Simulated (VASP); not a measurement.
Set up this calculation in VASP 6.6.1, as the native input.

```yaml
Task: relaxation of cell and atoms
Functional: PBE
Potentials_or_basis: VASP PAW PBE potentials, release 64 (Si, Ru_pv)
Cutoff: 600 eV
k_mesh: 12 × 12 × 10
Occupations: gaussian, width 0.1 eV
Spin: no spin polarisation
Dipole_correction: no
Further_INCAR_settings: ALGO = Normal; EDIFF = 1e-06; IBRION = 2; EDIFFG = -0.01; NSW = 100; ISIF = 3
```

The structure of Si5Ru lies in POSCAR:

```
Si5Ru
1.0
    5.0029362700      0.0000000000      0.0000000000
   -2.5014681400      4.3326699100      0.0000000000
    0.0000000000      0.0000000000      4.0647694200
Si Ru
5 1
Direct
    0.3333333300      0.6666666700      0.0000000000
    0.6666666700      0.3333333300      0.0000000000
    0.5000000000      0.0000000000      0.5000000000
    0.5000000000      0.5000000000      0.5000000000
    0.0000000000      0.5000000000      0.5000000000
    0.0000000000      0.0000000000      0.0000000000
```

The cell was generated, and may not be a known phase.

These files were run (other wordings do the same):

INCAR

```
PREC = Accurate
ENCUT = 600
EDIFF = 1E-6
ISMEAR = 0
SIGMA = 0.1
LREAL = False
LASPH = True
NELM = 100
ALGO = Normal
ISIF = 3
LWAVE = False
LCHARG = False
GGA = PE
IBRION = 2
NSW = 100
EDIFFG = -0.01
```

KPOINTS

```
regular mesh
0
Gamma
  12 12 10
```

Potentials or basis: VASP PAW PBE potentials, release 64 (Si, Ru_pv).

Command:

```console
$ cat potpaw_PBE.64/Si/POTCAR potpaw_PBE.64/Ru_pv/POTCAR > POTCAR
$ mpirun -np 1 vasp_std > vasp.out
```

It gave:

```yaml
Relaxed_volume: 15.14 Å³/atom
Relaxed_cell: a = 4.710 Å, b = 4.710 Å, c = 4.730 Å, α = 90.00°, β = 90.00°, γ = 120.00°
Space_group_after_relaxing_to_0.1_Å: P6/mmm (No. 191)
Energy_gained_by_relaxing: 117.7 meV/atom
Ionic_steps: 9
Pressure_after_relaxing: 0.0 GPa
Band_gap_on_the_k_mesh: zero (bands 17 and 18 overlap by 2.16 eV)
```

Caveat: a cell axis changed by over 15 % at a fixed basis, so the end point is rough.

It took 11 min on 1 thread of AMD EPYC 9R45 96-Core Processor (Zen 5), with other jobs on the host, peak memory 0.37 GiB.
